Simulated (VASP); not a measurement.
## Al2In3: single point with PBE

Crystal: Al2In3.

```
Al In
1.0
     1.81713    1.04912   10.49581
    -1.81713    1.04912   10.49581
     0.00000   -2.09824   10.49581
Al In
2 3
Cartesian
  0.0000 0.0000 18.9421
  0.0000 0.0000 12.5453
  0.0000 0.0000 6.4151
  0.0000 0.0000 25.0723
  0.0000 0.0000 0.0000
```

The cell was generated, and may not be a known phase.

| Item | Value |
| --- | --- |
| Program | VASP 6.6.1 |
| Task | single point |
| Functional | PBE |
| Potentials or basis | VASP PAW PBE potentials, release 64 (Al, In_d) |
| Cutoff | 500 eV |
| k mesh | 5 × 5 × 5 |
| Occupations | gaussian, width 0.2 eV |
| Spin | no spin polarisation |
| Dipole correction | no |
| Further INCAR settings | ALGO = Normal; EDIFF = 1e-06; NBANDS = 30 |

```
Pressure               : 0.0 GPa
Largest force          : 0.012 eV/Å
Band gap on the k mesh : zero (an odd number of electrons rules out a gap without spin polarisation)
```

Forces on the atoms (eV/Å):
```
Al   0.000  0.000  0.012
Al   0.000  0.000 -0.012
In   0.000  0.000 -0.006
In   0.000  0.000  0.006
In   0.000  0.000  0.000
```

Stress tensor (GPa, compression positive):
```
 0.12  0.00  0.00
 0.00  0.12  0.00
 0.00  0.00 -0.14
```

Levels at points of the mesh, in eV from the Fermi level:
```csv
k point,band 20,band 21,band 22,band 23,band 24,band 25
"(0.00, 0.00, 0.00)",-3.80,3.08,3.48,4.63,4.63,4.82
```

It took 13 min on 1 thread of Intel Xeon 8481C, with other jobs on the host, peak memory 0.89 GiB.

Caveat: the k points lie up to 0.40 Å⁻¹ apart, too coarse for converged energies and pressures of a metal; spin-orbit coupling is left out, which moves the levels of the heavy elements.
